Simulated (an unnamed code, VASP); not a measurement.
# CdSe: VASP beside the unnamed code

INCAR

```
SYSTEM = CdSe
PREC = Accurate ; ENCUT = 450
EDIFF = 1E-7 ; ISMEAR = 0
SIGMA = 0.02 ; LREAL = .False.
LASPH = .True. ; NELM = 120
ALGO = Normal ; ISIF = 2
LWAVE = .False. ; LCHARG = .False.
GGA = PS ; IBRION = 2
NSW = 60 ; EDIFFG = -0.002
GGA_COMPAT = .False. ; NELMIN = 4
```

The input KPOINTS:

```
regular mesh
0
Gamma
  8 8 8
  0 0 0
```

File POSCAR:

```
CdSe
1.0
    0.0000000000      2.9498409619      3.1680123664
    2.9498409619      0.0000000000      3.1680123664
    2.9498409619      2.9498409619      0.0000000000
Cd Se
1 1
Direct
    0.0000000000      0.0000000000      0.0000000000
    0.2500000000      0.2500000000      0.2500000000
```

Input for the unnamed code:

```yaml
crystal:
  lattice:
    - [0.0, 2.9498409619, 3.1680123664]
    - [2.9498409619, 0.0, 3.1680123664]
    - [2.9498409619, 2.9498409619, 0.0]
  atoms:
    - { symbol: Cd, position: [0.0, 0.0, 0.0] }
    - { symbol: Se, position: [0.25, 0.25, 0.25] }
basis:
  ecutwfc: 420
kpoints:
  mp_grid: { grid: [8, 8, 8] }
hamiltonian:
  xc: pbesol
  pseudopotentials: { kind: paw, paw: { folder: soft_1 } }
scf:
  occupations: { method: gaussian, width: 0.02 }
output:
  forces: true
  stress: true
  eigenvalues: true
relax:
  adjacent_minimum: "off"
  f_tol: 0.002
  max_steps: 40
```

Change from the starting cell: strained cell.

Alike in both runs: task relaxation of the atoms; functional PBEsol; k mesh 8 × 8 × 8; occupations gaussian, width 0.02 eV; no spin polarisation.

|  | VASP | unnamed code |
| --- | --- | --- |
| version | VASP 6.6.1 | unnamed code |
| potentials or method | VASP PAW PBE potentials, release 64 (Cd, Se) | scalar-relativistic, plane waves, PAW |
| plane-wave cutoff (eV) | 450 | 420 |
| valence electrons in the cell | 18 | 36 |

|  | VASP | unnamed code | unnamed code less VASP |
| --- | --- | --- | --- |
| gap on the k mesh at the Fermi level, each at its own relaxed structure (eV) | 0.42 | 0.42 | -0.003 |

VASP's potentials were made for PBE, not for PBEsol, and the unnamed code warns of the same on its side. VASP's potentials hold 18 valence electrons a cell and the unnamed code's 36, so a difference there can come from the potentials and not from the codes. The unnamed code's warnings: stress scf threshold loose.

Noted on VASP's run: the relaxation stopped at its first step, so nothing moved.

Time and hardware:

- unnamed code: 2.2 s of wall time on 4 threads of an Intel Xeon Platinum 8488C (Sapphire Rapids), started by `dft run input.yaml --threads 4 --pin off --max-ram 10240MiB --backend cpu --events-out ev --progress --plain --runs-dir out`.

Each time is that of a single run on a host shared with other jobs, which can slow it. The unnamed code's time covers its whole relaxation. The unnamed code was a development build.
